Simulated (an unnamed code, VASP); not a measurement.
**SiC: VASP beside the unnamed code**

The input POSCAR:

```
SiC
1.0
    0.0087988724      2.1759609583      2.1759609583
    2.1759609583      0.0087988724      2.1759609583
    2.1759609583      2.1759609583      0.0087988724
Si C
1 1
Direct
    0.0001849467      0.0001849467      0.0001849467
    0.2498150533      0.2498150533      0.2498150533
```

File INCAR.step1:

```
SYSTEM = SiC
  ALGO = Normal
  EDIFF = 1E-5
  ENCUT = 520
  GGA = PE
  ISIF = 2
  ISMEAR = 0
  LASPH = .True.
  LREAL = .False.
  LWAVE = .True.
  NBANDS = 11
  NELM = 80
  PREC = Accurate
  SIGMA = 0.01
```

INCAR.step2

```
SYSTEM = SiC
  ALGO = Normal
  EDIFF = 1E-7
  ENCUT = 520
  GGA = PE
  HFSCREEN = 0.2079
  ISIF = 2
  ISMEAR = 0
  ISTART = 1
  LASPH = .True.
  LCHARG = .True.
  LELF = .True.
  LHFCALC = .True.
  LREAL = .False.
  LVHAR = .True.
  LWAVE = .False.
  NBANDS = 11
  NELM = 80
  PREC = Accurate
  PRECFOCK = Normal
  SIGMA = 0.01
```

File KPOINTS:

```
k-points
0
Gamma
  8 8 8
  0 0 0
```

Input for the unnamed code:

```yaml
crystal:
  lattice:
    - [0.0087988724, 2.1759609583, 2.1759609583]
    - [2.1759609583, 0.0087988724, 2.1759609583]
    - [2.1759609583, 2.1759609583, 0.0087988724]
  atoms:
    - { symbol: Si, position: [0.0001849467, 0.0001849467, 0.0001849467] }
    - { symbol: C, position: [0.2498150533, 0.2498150533, 0.2498150533] }
kpoints:
  mp_grid: { grid: [8, 8, 8] }
  band_path:
    path:
      - [0.0, 0.0, 0.0]
      - [-0.5, -0.5, 0.0]
      - [-0.375, -0.375, 0.25]
      - [-0.375, 0.0, 0.375]
      - [0.0, 0.0, 0.5]
      - [-0.5, -0.25, 0.25]
    npoints: 1
hamiltonian:
  xc: hse06
scf:
  occupations: { method: fixed }
  n_extra_bands: 4
output:
  forces: true
  stress: true
  eigenvalues: true
```

Change from the starting cell: epitaxial_111 strain -0.5%.

Alike in both runs: task single point; functional HSE06; k mesh 8 × 8 × 8; no spin polarisation.

```csv
,VASP,unnamed code
version,VASP 6.6.1,unnamed code
potentials or method,"VASP PAW PBE potentials, release 64 (Si, C)","plane waves, PAW"
plane-wave cutoff (eV),520,420
occupations,"gaussian, width 0.01 eV",fixed
valence electrons in the cell,8,8
```

The unnamed code gave:

| Quantity | Value |
| --- | --- |
| gap on the k mesh at the Fermi level (eV) | 2.20 |
| pressure (GPa) | 1.0 |
| traceless stress, the component that is largest in VASP (GPa) | -1.07 |

What did VASP give for the same quantities?

gap on the k mesh at the Fermi level (eV): 2.20; pressure (GPa): 0.6; traceless stress, the component that is largest in VASP (GPa): -1.07.

The unnamed code's warnings: stress exchange threshold loose, stress scf threshold loose.
